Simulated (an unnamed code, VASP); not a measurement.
K2RbAuCl6 in VASP and in the unnamed code

```
K Rb Au Cl
1.0
     0.00000    5.68336    5.68336
     5.68336    0.00000    5.68336
     5.68336    5.68336    0.00000
K Rb Au Cl
2 1 1 6
Direct
  0.75000 0.75000 0.75000
  0.25000 0.25000 0.25000
  0.50000 0.50000 0.50000
  0.00000 0.00000 0.00000
  0.79217 0.20783 0.20783
  0.20783 0.20783 0.79217
  0.20783 0.79217 0.79217
  0.20783 0.79217 0.20783
  0.79217 0.20783 0.79217
  0.79217 0.79217 0.20783
```

Alike in both runs: task single point; functional PBE; k mesh 6 × 6 × 6; occupations gaussian, width 0.05 eV; collinear spin.

```csv
,VASP,unnamed code
version,VASP 6.6.1,unnamed code
potentials or method,"VASP PAW PBE potentials, release 64 (K_sv, Rb_sv, Au, Cl)","scalar-relativistic, plane waves, PAW"
plane-wave cutoff (eV),520,420
valence electrons in the cell,80,88
```

|  | VASP | unnamed code | unnamed code less VASP |
| --- | --- | --- | --- |
| gap on the k mesh at the Fermi level (eV) | 0.21 | 0.21 | +0.001 |
| least direct gap on the mesh (eV) | 0.31 | 0.31 | 0.000 |
| pressure (GPa) | 2.2 | 2.3 | +0.09 |
| rms of the force components (eV/Å) | 0.861 | 0.874 | +0.0129 |
| net moment per atom (μB) | 0.20 | 0.20 | 0.000 |

Atom by atom the forces differ by 0.013 eV/Å (rms over components). VASP's potentials hold 80 valence electrons a cell and the unnamed code's 88, so a difference there can come from the potentials and not from the codes.

Spin-orbit coupling is off throughout.

Time and hardware:

|  | VASP | unnamed code |
| --- | --- | --- |
| wall time | not given | 76 s |
| run on | 4 cores (one MPI rank each) | 2 threads |
| processor | Intel Xeon Platinum 8259CL (Skylake/Cascade Lake) | not recorded |
| launch command | `mpirun -np 4 vasp_std > vasp.out` | `dft run input.yaml --threads 2 --pin off --max-ram 2662MiB --backend cpu --events-out ev --progress --plain --runs-dir out` |

Each time is that of a single run on a shared host, so it is rough. A time includes anything else that the run computed. The unnamed code was a development build.
